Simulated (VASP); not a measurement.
# W2C (P-3m1) in VASP: single point with PBE

Aim: the single point of W2C with PBE.

Everything below comes from runs of VASP 6.6.1. Logs are shortened: lines on timing, memory, paths and dates and some standing lists are left out, and cuts for length are marked.

### 1 The cell of the first run

The structure is trigonal, space group P-3m1 (No. 164). The conventional cell has a = 3.070 Å, b = 3.070 Å, c = 4.678 Å, α = 90.00°, β = 90.00°, γ = 120.00°. Within 3.1 Å of W (site symmetry 3m) lie 3 C at 2.13 Å and 12 W at 2.91 to 3.07 Å. Within 2.8 Å of C (site symmetry -3m) lie 6 W at 2.13 Å.

### 2 Single point, PBE

INCAR reads:

```
SYSTEM = W2C
PREC     = Accurate       ! precision mode
ENCUT    = 1300           ! plane-wave cutoff, eV
EDIFF    = 1E-6           ! SCF threshold, eV
ISMEAR   = -5             ! smearing method
SIGMA    = 0.1            ! smearing width, eV
LREAL    = .FALSE.        ! projectors in reciprocal space
LASPH    = .TRUE.         ! aspherical terms in the spheres
NELM     = 120            ! most SCF steps
ALGO     = Normal         ! electronic algorithm
ISIF     = 2              ! what is computed and relaxed
LWAVE    = .FALSE.        ! write WAVECAR
LCHARG   = .FALSE.        ! write CHGCAR
GGA      = PE             ! functional
NBANDS   = 23             ! bands
GGA_COMPAT= .FALSE.
```

KPOINTS reads:

```
Automatic mesh
0
G
  3 3 2
  0 0 0
```

POSCAR reads:

```
W2C
1.0
    3.0700456420      0.0000000000      0.0000000000
   -1.5350228210      2.6587375167      0.0000000000
    0.0000000000      0.0000000000      4.6784280000
W C
2 1
Direct
    0.3333333333      0.6666666667      0.7463310000
    0.6666666667      0.3333333333      0.2536690000
    0.0000000000      0.0000000000      0.0000000000
```

Potentials or basis: VASP PAW PBE potentials, release 64 (W_sv, C_h).

Command:

```bash
> cat potpaw_PBE.64/W_sv/POTCAR potpaw_PBE.64/C_h/POTCAR > POTCAR
> mpirun -np 1 vasp_std > vasp.out
```

OUTCAR:

```text
SYSTEM = W2C
   PREC = Accurate
   ENCUT = 1300
   EDIFF = 1E-6
   ISMEAR = -5
   LREAL = .FALSE.
   LASPH = .TRUE.
   NELM = 120
   ISIF = 2
   GGA = PE

 ion  position               nearest neighbor table
   1  0.333  0.667  0.746-   3 2.13   3 2.13   3 2.13   2 2.91   2 2.91   2 2.91   2 2.96   2 2.96
                             2 2.96
   2  0.667  0.333  0.254-   3 2.13   3 2.13   3 2.13   1 2.91   1 2.91   1 2.91   1 2.96   1 2.96
                             1 2.96
   3  0.000  0.000  0.000-   1 2.13   2 2.13   1 2.13   2 2.13   2 2.13   1 2.13

  LATTYP: Found a hexagonal cell.
 ALAT       =     3.0700456420
 C/A-ratio  =     1.5238952594

  Lattice vectors:

 A1 = (   3.0700456420,   0.0000000000,   0.0000000000)
 A2 = (  -1.5350228210,   2.6587375167,   0.0000000000)
 A3 = (   0.0000000000,   0.0000000000,   4.6784280000)

Analysis of symmetry for initial positions (statically):
=====================================================================
 Subroutine PRICEL returns:
 Original cell was already a primitive cell.

 Routine SETGRP: Setting up the symmetry group for a
 hexagonal supercell.

 Subroutine GETGRP returns: Found 12 space group operations
 (whereof 12 operations were pure point group operations)
 out of a pool of 24 trial point group operations.

The static configuration has the point symmetry D_3d.

Analysis of symmetry for dynamics (positions and initial velocities):
=====================================================================
 Subroutine PRICEL returns:
 Original cell was already a primitive cell.

 Routine SETGRP: Setting up the symmetry group for a
 hexagonal supercell.

 Subroutine GETGRP returns: Found 12 space group operations
 (whereof 12 operations were pure point group operations)
 out of a pool of 24 trial point group operations.

The dynamic configuration has the point symmetry D_3d.

 Subroutine INISYM returns: Found 12 space group operations
 (whereof 12 operations are pure point group operations),
 and found     1 'primitive' translations

----------------------------------------------------------------------------------------

                                     Primitive cell

  volume of cell :      38.1874

  direct lattice vectors                    reciprocal lattice vectors
     3.070045642  0.000000000  0.000000000     0.325728056  0.188059181  0.000000000
    -1.535022821  2.658737517  0.000000000     0.000000000  0.376118362  0.000000000
     0.000000000  0.000000000  4.678428000     0.000000000  0.000000000  0.213747011

  length of vectors
     3.070045642  3.070045642  4.678428000     0.376118362  0.376118362  0.213747011

  position of ions in fractional coordinates (direct lattice)
     0.333333333  0.666666667  0.746331000
     0.666666667  0.333333333  0.253669000
     0.000000000  0.000000000  0.000000000

  ion indices of the primitive-cell ions
   primitive index   ion index
                 1           1
                 2           2
                 3           3

----------------------------------------------------------------------------------------

 KPOINTS: Automatic mesh

Automatic generation of k-mesh.
 Grid dimensions read from file:
 generate k-points for:    3    3    2

 Generating k-lattice:

  Cartesian coordinates                     Fractional coordinates (reciprocal lattice)
     0.108576019  0.062686394  0.000000000     0.333333333  0.000000000  0.000000000
     0.000000000  0.125372787  0.000000000     0.000000000  0.333333333  0.000000000
     0.000000000  0.000000000  0.106873505     0.000000000  0.000000000  0.500000000

  Length of vectors
     0.125372787  0.125372787  0.106873505

  Shift w.r.t. Gamma in fractional coordinates (k-lattice)
     0.000000000  0.000000000  0.000000000

 TETIRR: Found     14 inequivalent tetrahedra from      108

 Subroutine IBZKPT returns following result:
 ===========================================

 Found      6 irreducible k-points:

 Following reciprocal coordinates:
            Coordinates               Weight
  0.000000  0.000000  0.000000      1.000000
  0.333333 -0.000000  0.000000      6.000000
  0.333333  0.333333  0.000000      2.000000
  0.000000  0.000000  0.500000      1.000000
  0.333333 -0.000000  0.500000      6.000000
  0.333333  0.333333  0.500000      2.000000
   k-points           NKPTS =      6   k-points in BZ     NKDIM =      6   number of bands    NBANDS=     23
   number of dos      NEDOS =    301   number of ions     NIONS =      3
   total plane-waves  NPLWV =  72576
   dimension x,y,z NGX =    36 NGY =   36 NGZ =   56
   dimension x,y,z NGXF=    72 NGYF=   72 NGZF=  112
   ions per type =               2   1
   NGX,Y,Z   is equivalent  to a cutoff of  19.49, 19.49, 19.90 a.u.
   NGXF,Y,Z  is equivalent  to a cutoff of  38.99, 38.99, 39.80 a.u.
 SYSTEM =  W2C
   PREC   = accura    normal or accurate (medium, high low for compatibility)
   ISTART =      0    job   : 0-new  1-cont  2-samecut
   ICHARG =      2    charge: 1-file 2-atom 10-const
   ISPIN  =      1    spin polarized calculation?
   LNONCOLLINEAR =      F non collinear calculations
   LSORBIT =      F    spin-orbit coupling
   LASPH  =      T    aspherical Exc in radial PAW
   ENCUT  = 1300.0 eV  95.55 Ry    9.77 a.u.   9.03  9.03 13.75*2*pi/ulx,y,z
   NELM   =    120;   NELMIN=  2; NELMDL= -5     # of ELM steps
   EDIFF  = 0.1E-05   stopping-criterion for ELM
   LREAL  =      F    real-space projection
[... 7 lines left out ...]
   TEBEG  =    0.0;   TEEND  =   0.0 temperature during run
   PSTRESS=    0.0 pullay stress
   NELECT =      32.0000    total number of electrons
   NUPDOWN=      -1.0000    fix difference up-down
   EMIN   =  10.00;   EMAX   =-10.00  energy-range for DOS
   EFERMI =   0.00;   METHOD = LEGACY
   ISMEAR =    -5;   SIGMA  =   0.10  broadening in eV -4-tet -1-fermi 0-gaus
   EFERMI_NEDOS =   21; number of points for ismear=-14 and -15
   IALGO  =     38    algorithm
   IMIX   =      4    mixing-type and parameters
     AMIX     =   0.40;   BMIX     =  1.00
     AMIX_MAG =   1.60;   BMIX_MAG =  1.00
  volume/ion in A,a.u.               =      12.73        85.90
  Fermi-wavevector in a.u.,A,eV,Ry     =   1.543422  2.916645 32.411147  2.382152
  Thomas-Fermi vector in A             =   2.649087
   LORBIT       =      0    0 simple, 1 ext, 2 COOP (PROOUT), +10 PAW based schemes
   GGA     = PE    functional components
   LHFCALC =     F    Hartree Fock is set to
   AEXX    =    0.0000 exact exchange contribution
   IVDW    =     0    specifies the selected vdW correction
   LEPSILON=     F    determine dielectric tensor
   LRPA    =     F    only Hartree local field effects (RPA)
 non-spin polarized calculation
 Fermi weights with tetrahedron method with Bloechl corrections
  energy-cutoff  :     1300.00
  volume of cell :       38.19
 maximum number of plane-waves:      4116
   NGX = 19   NGY = 19   NGZ = 27

 number of electron      32.0000000 magnetization

 Free energy of the ion-electron system (eV)
  ---------------------------------------------------
  ext. energy  EPLUGINS =         0.00000000
  ---------------------------------------------------
  free energy    TOTEN  =       -34.49317054 eV

  energy without entropy =      -34.49317054  energy(sigma->0) =      -34.49317054

 E-fermi :  11.8383     XC(G=0): -13.4728

 val. band max:       11.4688669958   @ k =   0.3333  -0.0000   0.0000
 cond. band min:      12.1678800268   @ k =   0.3333  -0.0000   0.5000
 fundamental gap:      0.6990130310
 Fermi energy:        11.8383195392

 k-point     1 :       0.0000    0.0000    0.0000
  band No.  band energies     occupation
      1     -63.0729      2.00000
      2     -62.9974      2.00000
      3     -27.7581      2.00000
      4     -27.1385      2.00000
      5     -27.1385      2.00000
      6     -27.0037      2.00000
[... 15 lines left out ...]
     22      18.4308      0.00000
     23      19.0964      0.00000

 k-point     2 :       0.3333   -0.0000    0.0000
  band No.  band energies     occupation
      1     -63.0362      2.00000
      2     -62.9925      2.00000
      3     -27.5317      2.00000
      4     -27.4980      2.00000
      5     -27.3509      2.00000
      6     -27.2680      2.00000
[... 15 lines left out ...]
     22      17.0923      0.00000
     23      17.8381      0.00000

 k-point     3 :       0.3333    0.3333    0.0000
  band No.  band energies     occupation
      1     -63.0039      2.00000
      2     -63.0039      2.00000
      3     -27.5757      2.00000
      4     -27.3893      2.00000
      5     -27.3893      2.00000
      6     -27.2558      2.00000
[... 15 lines left out ...]
     22      18.6643      0.00000
     23      20.8110      0.00000

 k-point     4 :       0.0000    0.0000    0.5000
  band No.  band energies     occupation
      1     -63.0373      2.00000
      2     -63.0333      2.00000
      3     -27.3504      2.00000
      4     -27.3084      2.00000
      5     -27.0792      2.00000
      6     -27.0792      2.00000
[... 15 lines left out ...]
     22      15.9757      0.00000
     23      16.2943      0.00000

 k-point     5 :       0.3333   -0.0000    0.5000
  band No.  band energies     occupation
      1     -63.0155      2.00000
      2     -63.0132      2.00000
      3     -27.6084      2.00000
      4     -27.5668      2.00000
      5     -27.1619      2.00000
      6     -27.1507      2.00000
[... 15 lines left out ...]
     22      18.6276      0.00000
     23      19.0755      0.00000

 k-point     6 :       0.3333    0.3333    0.5000
  band No.  band energies     occupation
      1     -63.0039      2.00000
      2     -63.0039      2.00000
      3     -27.5935      2.00000
      4     -27.5935      2.00000
      5     -27.4304      2.00000
      6     -27.4060      2.00000
[... 15 lines left out ...]
     22      18.0695      0.00000
     23      18.1385      0.00000

------------------------ aborting loop because EDIFF is reached ----------------------------------------

  FORCE on cell =-STRESS in cart. coord.  units (eV):
  Direction    XX          YY          ZZ          XY          YZ          ZX
  --------------------------------------------------------------------------------------
  -------------------------------------------------------------------------------------
  Total        3.4107046      3.4107046     -4.6722005     -0.0000000      0.0000000      0.0000000
  in kB      143.0982880    143.0982880   -196.0251570     -0.0000000      0.0000000      0.0000000
  external PRESSURE =      30.0571397 kB  Pullay stress =       0.0000000 kB

 VOLUME and BASIS-vectors are now :
 -----------------------------------------------------------------------------
  energy-cutoff  :     1300.00
  volume of cell :       38.19
      direct lattice vectors                 reciprocal lattice vectors
     3.070045642  0.000000000  0.000000000     0.325728056  0.188059181  0.000000000
    -1.535022821  2.658737517  0.000000000     0.000000000  0.376118362  0.000000000
     0.000000000  0.000000000  4.678428000     0.000000000  0.000000000  0.213747011

 POSITION                                       TOTAL-FORCE (eV/Angst)
 -----------------------------------------------------------------------------------
     -0.00000      1.77249      3.49166         0.000000     -0.000000      0.400306
      1.53502      0.88625      1.18677         0.000000      0.000000     -0.400306
      0.00000      0.00000      0.00000        -0.000000      0.000000      0.000000
 -----------------------------------------------------------------------------------
    total drift:                                0.000000     -0.000000     -0.000000

  FREE ENERGIE OF THE ION-ELECTRON SYSTEM (eV)
  ---------------------------------------------------
  free  energy   TOTEN  =       -34.4931705377 eV

  energy  without entropy=      -34.4931705377  energy(sigma->0) =      -34.49317054
```

Wall time 44 s (1 thread of Intel Xeon Platinum 8259CL at 2.50GHz (Skylake/Cascade Lake), shared host); peak memory 0.26 GiB.

What came out:

```
Free energy            : -34.4932 eV
Pressure               : 3.0 GPa
Largest force          : 0.400 eV/Å
Band gap on the k mesh : zero (bands 16 and 17 overlap by 1.99 eV)
```

Forces on the atoms (eV/Å):
```
W    0.000  0.000  0.400
W    0.000  0.000 -0.400
C    0.000  0.000  0.000
```

Caveat: the k points lie up to 0.79 Å⁻¹ apart, too coarse for converged energies and pressures of a metal; spin-orbit coupling is left out, which moves the levels of the heavy elements; tetrahedron occupations give inexact forces and stress in metals.

The gap in the log of VASP goes by the Fermi energy; the results here count the filled bands.